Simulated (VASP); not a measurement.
# B6N (R-3m) in VASP: notebook

The runs below take B6N through single point, relaxation of cell and atoms, with PBE.

Everything below comes from runs of VASP 6.6.1. Logs are shortened: lines on timing, memory, paths and dates and some standing lists are left out, and cuts for length are marked.

## (1) The cell of the first run

The structure is trigonal, space group R-3m (No. 166). Conventional cell: a = 5.441 Å, b = 5.441 Å, c = 12.234 Å, α = 90.00°, β = 90.00°, γ = 120.00°. Within 2.0 Å of B (site symmetry m) lie 1 N at 1.48 Å and 5 B at 1.79 to 1.81 Å. Within 2.2 Å of B (site symmetry m) lie 6 B at 1.69 to 1.82 Å. Within 2.0 Å of N (site symmetry 3m) lie 3 B at 1.48 Å.

## (2) Single point, PBE

The input, INCAR:

```
ALGO = Normal
EDIFF = 1E-6
ENCUT = 520
GGA = PE
ISIF = 2
ISMEAR = 0
LASPH = True
LCHARG = False
LREAL = False
LWAVE = False
NBANDS = 36
NELM = 100
PREC = Accurate
SIGMA = 0.2
```

The input, KPOINTS:

```
k-points
0
Gamma
  4 4 4
```

The input, POSCAR:

```
B6N
1.0
    2.7206445101      1.5707648403      4.0780144184
   -2.7206445101      1.5707648403      4.0780144184
    0.0000000000     -3.1415296806      4.0780144184
B N
12 2
Direct
    0.6710389923      0.2034426822      0.2034426822
    0.2034426822      0.2034426822      0.6710389923
    0.2034426822      0.6710389923      0.2034426822
    1.0009142905      0.3353407523      1.0009142905
    1.0009142905      1.0009142905      0.3353407523
    0.3353407523      1.0009142905      1.0009142905
    0.7965573178      0.3289610077      0.7965573178
    0.3289610077      0.7965573178      0.7965573178
    0.7965573178      0.7965573178      0.3289610077
    0.6646592477     -0.0009142905     -0.0009142905
   -0.0009142905      0.6646592477     -0.0009142905
   -0.0009142905     -0.0009142905      0.6646592477
    0.3732355105      0.3732355105      0.3732355105
    0.6267644895      0.6267644895      0.6267644895
```

Potentials or basis: VASP PAW PBE potentials, release 64 (B, N).

Command:

```bash
$ cat potpaw_PBE.64/B/POTCAR potpaw_PBE.64/N/POTCAR > POTCAR
$ mpirun -np 1 vasp_std > vasp.out
```

OUTCAR:

```text
EDIFF = 1E-6
   ENCUT = 520
   GGA = PE
   ISIF = 2
   ISMEAR = 0
   LASPH = True
   LREAL = False
   NELM = 100
   PREC = Accurate

 ion  position               nearest neighbor table
   1  0.671  0.203  0.203-  13 1.48   9 1.79   7 1.79  10 1.80   5 1.81   4 1.81
   2  0.203  0.203  0.671-  13 1.48   8 1.79   7 1.79  12 1.80   4 1.81   6 1.81
   3  0.203  0.671  0.203-  13 1.48   9 1.79   8 1.79  11 1.80   5 1.81   6 1.81
   4  0.001  0.335  0.001-  11 1.69   7 1.80   2 1.81   1 1.81   6 1.82   5 1.82
   5  0.001  0.001  0.335-  12 1.69   9 1.80   1 1.81   3 1.81   4 1.82   6 1.82
   6  0.335  0.001  0.001-  10 1.69   8 1.80   2 1.81   3 1.81   4 1.82   5 1.82
   7  0.797  0.329  0.797-  14 1.48   2 1.79   1 1.79   4 1.80  12 1.81  10 1.81
   8  0.329  0.797  0.797-  14 1.48   2 1.79   3 1.79   6 1.80  12 1.81  11 1.81
   9  0.797  0.797  0.329-  14 1.48   3 1.79   1 1.79   5 1.80  11 1.81  10 1.81
  10  0.665  0.999  0.999-   6 1.69   1 1.80   9 1.81   7 1.81  11 1.82  12 1.82
  11  0.999  0.665  0.999-   4 1.69   3 1.80   9 1.81   8 1.81  10 1.82  12 1.82
  12  0.999  0.999  0.665-   5 1.69   2 1.80   7 1.81   8 1.81  10 1.82  11 1.82
  13  0.373  0.373  0.373-   1 1.48   3 1.48   2 1.48
  14  0.627  0.627  0.627-   7 1.48   8 1.48   9 1.48

  LATTYP: Found a trigonal (rhomboedric) cell.
 ALAT       =     5.1477577964
 COS(alpha) =     0.4413531125

  Lattice vectors:

 A1 = (   2.7206445101,   1.5707648403,   4.0780144184)
 A2 = (  -2.7206445101,   1.5707648403,   4.0780144184)
 A3 = (   0.0000000000,  -3.1415296806,   4.0780144184)

Analysis of symmetry for initial positions (statically):
=====================================================================
 Subroutine PRICEL returns:
 Original cell was already a primitive cell.

 Routine SETGRP: Setting up the symmetry group for a
 trigonal (rhombohedral) supercell.

 Subroutine GETGRP returns: Found 12 space group operations
 (whereof 12 operations were pure point group operations)
 out of a pool of 12 trial point group operations.

The static configuration has the point symmetry D_3d.

Analysis of symmetry for dynamics (positions and initial velocities):
=====================================================================
 Subroutine PRICEL returns:
 Original cell was already a primitive cell.

 Routine SETGRP: Setting up the symmetry group for a
 trigonal (rhombohedral) supercell.

 Subroutine GETGRP returns: Found 12 space group operations
 (whereof 12 operations were pure point group operations)
 out of a pool of 12 trial point group operations.

The dynamic configuration has the point symmetry D_3d.

 Subroutine INISYM returns: Found 12 space group operations
 (whereof 12 operations are pure point group operations),
 and found     1 'primitive' translations

----------------------------------------------------------------------------------------

                                     Primitive cell

  volume of cell :     104.5642

  direct lattice vectors                    reciprocal lattice vectors
     2.720644510  1.570764840  4.078014418     0.183779982  0.106105422  0.081739126
    -2.720644510  1.570764840  4.078014418    -0.183779982  0.106105422  0.081739126
     0.000000000 -3.141529681  4.078014418     0.000000000 -0.212210845  0.081739126

  length of vectors
     5.147757796  5.147757796  5.147757796     0.227408723  0.227408723  0.227408723

  position of ions in fractional coordinates (direct lattice)
     0.671038992  0.203442682  0.203442682
     0.203442682  0.203442682  0.671038992
     0.203442682  0.671038992  0.203442682
     0.000914290  0.335340752  0.000914290
     0.000914290  0.000914290  0.335340752
     0.335340752  0.000914290  0.000914290
     0.796557318  0.328961008  0.796557318
     0.328961008  0.796557318  0.796557318
     0.796557318  0.796557318  0.328961008
     0.664659248  0.999085710  0.999085710
     0.999085710  0.664659248  0.999085710
     0.999085710  0.999085710  0.664659248
     0.373235511  0.373235511  0.373235511
     0.626764489  0.626764489  0.626764489

  ion indices of the primitive-cell ions
   primitive index   ion index
                 1           1
                 2           2
[... 27 lines left out ...]

  Length of vectors
     0.056852181  0.056852181  0.056852181

  Shift w.r.t. Gamma in fractional coordinates (k-lattice)
     0.000000000  0.000000000  0.000000000

 Subroutine IBZKPT returns following result:
 ===========================================

 Found     13 irreducible k-points:

 Following reciprocal coordinates:
            Coordinates               Weight
  0.000000  0.000000  0.000000      1.000000
  0.250000 -0.000000  0.000000      6.000000
  0.500000 -0.000000  0.000000      3.000000
  0.250000  0.250000  0.000000      6.000000
  0.500000  0.250000  0.000000     12.000000
 -0.250000  0.250000  0.000000      6.000000
  0.500000  0.500000  0.000000      3.000000
  0.250000  0.250000  0.250000      2.000000
  0.500000  0.250000  0.250000      6.000000
 -0.250000  0.250000  0.250000      6.000000
  0.500000  0.500000  0.250000      6.000000
 -0.250000  0.500000  0.250000      6.000000
  0.500000  0.500000  0.500000      1.000000
   k-points           NKPTS =     13   k-points in BZ     NKDIM =     13   number of bands    NBANDS=     36
   number of dos      NEDOS =    301   number of ions     NIONS =     14
   total plane-waves  NPLWV =  64000
   dimension x,y,z NGX =    40 NGY =   40 NGZ =   40
   dimension x,y,z NGXF=    80 NGYF=   80 NGZF=   80
   ions per type =              12   2
   NGX,Y,Z   is equivalent  to a cutoff of  12.92, 12.92, 12.92 a.u.
   NGXF,Y,Z  is equivalent  to a cutoff of  25.84, 25.84, 25.84 a.u.
 SYSTEM =  unknown system
   PREC   = accura    normal or accurate (medium, high low for compatibility)
   ISTART =      0    job   : 0-new  1-cont  2-samecut
   ICHARG =      2    charge: 1-file 2-atom 10-const
   ISPIN  =      1    spin polarized calculation?
   LNONCOLLINEAR =      F non collinear calculations
   LSORBIT =      F    spin-orbit coupling
   LASPH  =      T    aspherical Exc in radial PAW
   ENCUT  =  520.0 eV  38.22 Ry    6.18 a.u.   9.57  9.57  9.57*2*pi/ulx,y,z
   NELM   =    100;   NELMIN=  2; NELMDL= -5     # of ELM steps
   EDIFF  = 0.1E-05   stopping-criterion for ELM
   LREAL  =      F    real-space projection
   EDIFFG = 0.1E-04   stopping-criterion for IOM
   NSW    =      0    number of steps for IOM
   IBRION =     -1    ionic relax: 0-MD 1-quasi-New 2-CG
   NFREE  =      0    steps in history (QN), initial steepest desc. (CG)
   ISIF   =      2    stress and relaxation
   ISYM   =      2    0-nonsym 1-usesym 2-fastsym
   POTIM  = 0.5000    time-step for ionic-motion
   TEBEG  =    0.0;   TEEND  =   0.0 temperature during run
   PSTRESS=    0.0 pullay stress
   NELECT =      46.0000    total number of electrons
   NUPDOWN=      -1.0000    fix difference up-down
   EMIN   =  10.00;   EMAX   =-10.00  energy-range for DOS
   EFERMI =   0.00;   METHOD = LEGACY
   ISMEAR =     0;   SIGMA  =   0.20  broadening in eV -4-tet -1-fermi 0-gaus
   EFERMI_NEDOS =   21; number of points for ismear=-14 and -15
   IALGO  =     38    algorithm
   IMIX   =      4    mixing-type and parameters
     AMIX     =   0.40;   BMIX     =  1.00
     AMIX_MAG =   1.60;   BMIX_MAG =  1.00
  volume/ion in A,a.u.               =       7.47        50.40
  Fermi-wavevector in a.u.,A,eV,Ry     =   1.245087  2.352874 21.092326  1.550242
  Thomas-Fermi vector in A             =   2.379325
   LORBIT       =      0    0 simple, 1 ext, 2 COOP (PROOUT), +10 PAW based schemes
   GGA     = PE    functional components
   LHFCALC =     F    Hartree Fock is set to
   AEXX    =    0.0000 exact exchange contribution
   IVDW    =     0    specifies the selected vdW correction
   LEPSILON=     F    determine dielectric tensor
   LRPA    =     F    only Hartree local field effects (RPA)
 non-spin polarized calculation
 Gauss-broadening in eV      SIGMA  =   0.20
  energy-cutoff  :      520.00
  volume of cell :      104.56
 maximum number of plane-waves:      2835
 NGX is ok and might be reduce to    40
   NGX = 19   NGY = 19   NGZ = 19

 number of electron      45.9999998 magnetization

 Free energy of the ion-electron system (eV)
  ---------------------------------------------------
  ext. energy  EPLUGINS =         0.00000000
  ---------------------------------------------------
  free energy    TOTEN  =      -101.94835008 eV

  energy without entropy =     -101.89267338  energy(sigma->0) =     -101.92051173

 E-fermi :   4.7062     XC(G=0): -11.3406

 val. band max:        4.6149638491   @ k =   0.5000   0.2500   0.0000
 cond. band min:       4.8047863803   @ k =   0.5000   0.2500   0.2500
 fundamental gap:      0.1898225313
 Fermi energy:         4.7061793648

 k-point     1 :       0.0000    0.0000    0.0000
  band No.  band energies     occupation
      1     -12.5616      2.00000
      2     -11.1434      2.00000
      3      -8.9036      2.00000
      4      -5.3925      2.00000
      5      -5.3925      2.00000
      6      -4.7872      2.00000
[... 483 lines left out ...]
     34      13.3833      0.00000
     35      14.3612      0.00000
 [bands above 35 left out]

------------------------ aborting loop because EDIFF is reached ----------------------------------------

  FORCE on cell =-STRESS in cart. coord.  units (eV):
  Direction    XX          YY          ZZ          XY          YZ          ZX
  --------------------------------------------------------------------------------------
  -------------------------------------------------------------------------------------
  Total       -0.0303728     -0.0303728     -0.1512998      0.0000000      0.0000000      0.0000000
  in kB       -0.4653849     -0.4653849     -2.3182803      0.0000000      0.0000000      0.0000000
  external PRESSURE =      -1.0830167 kB  Pullay stress =       0.0000000 kB

 VOLUME and BASIS-vectors are now :
 -----------------------------------------------------------------------------
  energy-cutoff  :      520.00
  volume of cell :      104.56
      direct lattice vectors                 reciprocal lattice vectors
     2.720644510  1.570764840  4.078014418     0.183779982  0.106105422  0.081739126
    -2.720644510  1.570764840  4.078014418    -0.183779982  0.106105422  0.081739126
     0.000000000 -3.141529681  4.078014418     0.000000000 -0.212210845  0.081739126

 POSITION                                       TOTAL-FORCE (eV/Angst)
 -----------------------------------------------------------------------------------
      1.27216      0.73448      4.39579         0.008995      0.005193     -0.000495
      0.00000     -1.46897      4.39579        -0.000000     -0.010386     -0.000495
     -1.27216      0.73448      4.39579        -0.008995      0.005193     -0.000495
     -0.90986      0.52531      1.37498        -0.002227      0.001286      0.001966
      0.00000     -1.05061      1.37498        -0.000000     -0.002572      0.001966
      0.90986      0.52531      1.37498         0.002227      0.001286      0.001966
      1.27216     -0.73448      7.83825         0.008995     -0.005193      0.000495
     -1.27216     -0.73448      7.83825        -0.008995     -0.005193      0.000495
      0.00000      1.46897      7.83825        -0.000000      0.010386      0.000495
     -0.90986     -0.52531     10.85906        -0.002227     -0.001286     -0.001966
      0.90986     -0.52531     10.85906         0.002227     -0.001286     -0.001966
      0.00000      1.05061     10.85906        -0.000000      0.002572     -0.001966
      0.00000      0.00000      4.56618        -0.000000      0.000000      0.010388
      0.00000      0.00000      7.66786        -0.000000      0.000000     -0.010388
 -----------------------------------------------------------------------------------
    total drift:                               -0.000000     -0.000000      0.000000

  FREE ENERGIE OF THE ION-ELECTRON SYSTEM (eV)
  ---------------------------------------------------
  free  energy   TOTEN  =      -101.9483500800 eV

  energy  without entropy=     -101.8926733768  energy(sigma->0) =     -101.92051173
```

It took 25 s on 1 thread of Intel Xeon 6975P-C (Granite Rapids), shared host; peak memory 0.23 GiB.

Results:

```yaml
Free_energy: -101.9484 eV
Pressure: -0.1 GPa
Largest_force: 0.010 eV/Å
Band_gap_on_the_k_mesh: zero (bands 23 and 24 overlap by 0.12 eV)
```

Forces on the atoms (eV/Å):
```
B    0.009  0.005  0.000
B    0.000 -0.010  0.000
B   -0.009  0.005  0.000
B   -0.002  0.001  0.002
B    0.000 -0.003  0.002
B    0.002  0.001  0.002
B    0.009 -0.005  0.000
B   -0.009 -0.005  0.000
B    0.000  0.010  0.000
B   -0.002 -0.001 -0.002
B    0.002 -0.001 -0.002
B    0.000  0.003 -0.002
N    0.000  0.000  0.010
N    0.000  0.000 -0.010
```

Caveat: semilocal functionals underestimate gaps, so a narrow gap can read as zero.

## (3) Single point, PBE

The input, INCAR:

```
  PREC = Accurate
  ENCUT = 520
  EDIFF = 1E-6
  ISMEAR = 0
  SIGMA = 0.1
  LREAL = False
  LASPH = True
  NELM = 100
  ALGO = Normal
  ISIF = 2
  LWAVE = False
  LCHARG = False
  GGA = PE
  NBANDS = 36
```

The input, KPOINTS:

```
regular mesh
0
Gamma
  6 6 6
```

The input, POSCAR:

```
B6N
1.0
    2.7209486504      1.5709404358      4.0763222072
   -2.7209486504      1.5709404358      4.0763222072
    0.0000000000     -3.1418808715      4.0763222072
B N
12 2
Direct
    0.6709732978      0.2033607396      0.2033607396
    0.2033607396      0.2033607396      0.6709732978
    0.2033607396      0.6709732978      0.2033607396
    0.0010310735      0.3352425619      0.0010310735
    0.0010310735      0.0010310735      0.3352425619
    0.3352425619      0.0010310735      0.0010310735
    0.7966392604      0.3290267022      0.7966392604
    0.3290267022      0.7966392604      0.7966392604
    0.7966392604      0.7966392604      0.3290267022
    0.6647574381      0.9989689265      0.9989689265
    0.9989689265      0.6647574381      0.9989689265
    0.9989689265      0.9989689265      0.6647574381
    0.3729136453      0.3729136453      0.3729136453
    0.6270863547      0.6270863547      0.6270863547
```

Potentials or basis: VASP PAW PBE potentials, release 64 (B, N).

Command:

```bash
$ cat potpaw_PBE.64/B/POTCAR potpaw_PBE.64/N/POTCAR > POTCAR
$ mpirun -np 1 vasp_std > vasp.out
```

Wall time 60 s (1 thread of Intel Xeon 6975P-C (Granite Rapids), shared host); peak memory 0.27 GiB.

Results (log left out):

```yaml
Free_energy: -101.9365 eV
Pressure: 0.0 GPa
Largest_force: 0.008 eV/Å
Band_gap_on_the_k_mesh: zero (bands 23 and 24 overlap by 0.38 eV)
```

Forces in eV/Å, atoms in the order of the input:
```
B    0.006  0.003 -0.004
B    0.000 -0.007 -0.004
B   -0.006  0.003 -0.004
B    0.001 -0.001  0.006
B    0.000  0.001  0.006
B   -0.001 -0.001  0.006
B    0.006 -0.003  0.004
B   -0.006 -0.003  0.004
B    0.000  0.007  0.004
B    0.001  0.001 -0.006
B   -0.001  0.001 -0.006
B    0.000 -0.001 -0.006
N    0.000  0.000  0.002
N    0.000  0.000 -0.002
```

Levels at points of the mesh, in eV from the Fermi level:
```tsv
k point	band 19	band 20	band 21	band 22	band 23	band 24	band 25	band 26	band 27	band 28
(0.00, 0.00, 0.00)	-1.92	-1.82	-1.34	-0.26	-0.26	0.16	5.94	5.94	6.86	7.34
(0.50, 0.00, 0.00)	-2.09	-1.79	-1.14	-0.69	-0.23	-0.19	4.82	4.90	5.63	6.11
(0.50, 0.50, 0.00)	-2.48	-2.15	-1.86	-1.51	-0.20	1.31	3.62	4.18	6.19	6.61
(0.50, 0.50, 0.50)	-2.51	-1.78	-0.92	-0.92	-0.91	1.06	3.74	4.42	4.42	4.88
```

Caveat: semilocal functionals underestimate gaps, so a narrow gap can read as zero.

[end of part 1 of 2]
